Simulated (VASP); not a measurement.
A run of VASP 6.6.1:

File INCAR:

```
PREC = Accurate ; ENCUT = 520
EDIFF = 1E-6 ; ISMEAR = 0
SIGMA = 0.15 ; LREAL = False
LASPH = True ; NELM = 60
ALGO = Normal ; ISIF = 2
LWAVE = False ; LCHARG = True
GGA = PS ; LELF = True
LVHAR = True ; NBANDS = 26
```

File KPOINTS:

```
Automatic mesh
0
Gamma
  10 10 10
```

File POSCAR:

```
Si
1.0
   -3.2297880384      3.2297880384      3.3893395675
    3.2297880384     -3.2297880384      3.3893395675
    3.2297880384      3.2297880384     -3.3893395675
Si
8
Direct
    0.2047947401      0.2047947401      0.2047947401
    0.5000000000      0.0000000000      0.2952052599
    0.2952052599      0.5000000000      0.0000000000
    0.0000000000      0.2952052599      0.5000000000
    0.7952052599      0.7952052599      0.7952052599
    0.5000000000      0.0000000000      0.7047947401
    0.7047947401      0.5000000000      0.0000000000
    0.0000000000      0.7047947401      0.5000000000
```

Potentials or basis: VASP PAW PBE potentials, release 64 (Si).

The run is started by

```console
$ cat potpaw_PBE.64/Si/POTCAR > POTCAR
$ mpirun -np 1 vasp_std > vasp.out
```

Hardware: 1 thread of Intel(R) Xeon(R) Platinum 8175M CPU @ 2.50GHz (Skylake/Cascade Lake), with other jobs on the host.

How long does it take, and how much memory?

Wall time 9.2 min on 1 thread of Intel(R) Xeon(R) Platinum 8175M CPU @ 2.50GHz (Skylake/Cascade Lake), with other jobs on the host, peak memory 0.54 GiB. Counts: scf iterations 13, k points 171.
